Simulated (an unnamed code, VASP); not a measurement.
## V3MoS8: VASP beside the unnamed code

```xyz
12
Lattice="3.1903 1.8419 6.8425 -3.1903 1.8419 6.8425 0.0000 -3.6838 6.8425" Properties=species:S:1:pos:R:3 pbc="T T T"
V     1.5951    0.9210    3.4213
V    -1.5951    0.9210    3.4213
V     0.0000   -1.8419    3.4213
Mo    0.0000    0.0000   10.2638
S     1.6320   -0.9422   11.7673
S     0.0000    1.8845   11.7673
S    -1.6320   -0.9422   11.7673
S     0.0000    0.0000    4.8854
S    -1.6320    0.9422    8.7603
S     0.0000   -1.8845    8.7603
S     1.6320    0.9422    8.7603
S     0.0000    0.0000   15.6421
```

Alike in both runs: functional PBE; k mesh 6 × 6 × 6; occupations gaussian, width 0.1 eV; collinear spin.

The unnamed code relaxed the structure, and its values are those at the end. VASP's run is a single point on that final structure, the one shown.

|  | VASP | unnamed code |
| --- | --- | --- |
| version | VASP 6.6.1 | unnamed code |
| potentials or method | VASP PAW PBE potentials, release 64 (V_sv, Mo_sv, S) | scalar-relativistic, plane waves, PAW |
| plane-wave cutoff (eV) | 520 | 420 |
| valence electrons in the cell | 101 | 101 |

```csv
,VASP,unnamed code,unnamed code less VASP
gap on the k mesh at the Fermi level (eV),none,none,-
pressure (GPa),-0.3,0.0,+0.28
rms of the force components (eV/Å),0.004,0.000,-0.0041
net moment per atom (μB),0.00,0.11,+0.102
size of the moment on the site where the two differ most (μB),0.01,0.33,+0.320
```

The net moments are unlike, so the other rows may belong to different states. Site moments also hang on the region over which each program counts them. A gap of «none» marks a metal or a gap that the smearing closes.

Run times:

- unnamed code: 58 s of wall time on 4 threads of an Arm Neoverse V2, started by `dft run input.yaml --threads 4 --pin off --max-ram 8192MiB --backend cpu --events-out ev --progress --plain --runs-dir out`.

Each time is that of a single run on a host shared with other jobs, which can slow it. The unnamed code's time covers its whole relaxation, of 2 steps. The unnamed code was a development build.
